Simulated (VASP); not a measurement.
Write the native input for VASP 6.6.1 that does the following.

| Property | Result |
| --- | --- |
| Task | single point |
| Functional | PBE |
| Dispersion | D3(BJ) |
| Potentials or basis | VASP PAW PBE potentials, release 64 (As, Sb) |
| Cutoff | 400 eV |
| k mesh | 6 × 6 × 1 |
| Occupations | gaussian, width 0.04 eV |
| Spin | no spin polarisation |
| Dipole correction | yes |
| Further INCAR settings | ALGO = Normal; EDIFF = 1e-06; NBANDS = 48; NELMDL = -8 |

The structure of Sb3As4 (an interface model) lies in POSCAR:

```
Sb3As4
1.0
    7.0943203333      0.0000000000      0.0000000000
   -3.5471601666      6.1438616312      0.0000000000
    0.0000000000      0.0000000000     21.2500000000
As Sb
8 6
Direct
    0.1666666667      0.3333333333      0.3516455021
    0.1880960941      0.8390473868      0.3517293769
    0.6767354425      0.3297932952      0.3516017858
    0.6723837642      0.8165534118      0.3516097311
    0.3420306549      0.1741615317      0.4170518332
    0.3425343791      0.6633214885      0.4193029601
    0.8320899171      0.1506454016      0.4171889419
    0.8540397995      0.6640093386      0.4173577341
    0.6666670000      0.6666670000      0.5709950142
    0.3338407088      0.9940804682      0.5714785587
    1.0049056036      0.3372990341      0.5713224716
    0.3360258676      0.3307062464      0.6478901046
    0.9980970306      0.6653278876      0.6490436871
    0.6712783127      1.0020220430      0.6482528867
```

One way to write it, as run:

INCAR

```
PREC = Accurate
ENCUT = 400
EDIFF = 1E-6
ISMEAR = 0
SIGMA = 0.04
LREAL = F
LASPH = T
NELM = 120
ALGO = Normal
ISIF = 2
LWAVE = F
LCHARG = T
LDIPOL = T
IDIPOL = 3
DIPOL = 0.5 0.5 0.481
GGA = PE
IVDW = 12
LELF = T
LVHAR = T
LVACPOTAV = T
NBANDS = 48
GGA_COMPAT = F
NELMDL = -8
```

KPOINTS

```
Automatic mesh
0
Gamma
  6 6 1
```

Potentials or basis: VASP PAW PBE potentials, release 64 (As, Sb).

The run is started by

```bash
$ cat potpaw_PBE.64/As/POTCAR potpaw_PBE.64/Sb/POTCAR > POTCAR
$ mpirun -np 1 vasp_std > vasp.out
```

It gave:

| Property | Result |
| --- | --- |
| Largest force | 0.094 eV/Å |
| Band gap on the k mesh | 0.93 eV (least direct gap 0.99 eV) |
| Dispersion energy per atom | -0.290 eV |

Caveat: spin-orbit coupling is left out, which moves the levels of the heavy elements.

Wall time 39 min on 1 thread of Intel Xeon 8259CL (shared host), peak memory 0.91 GiB.
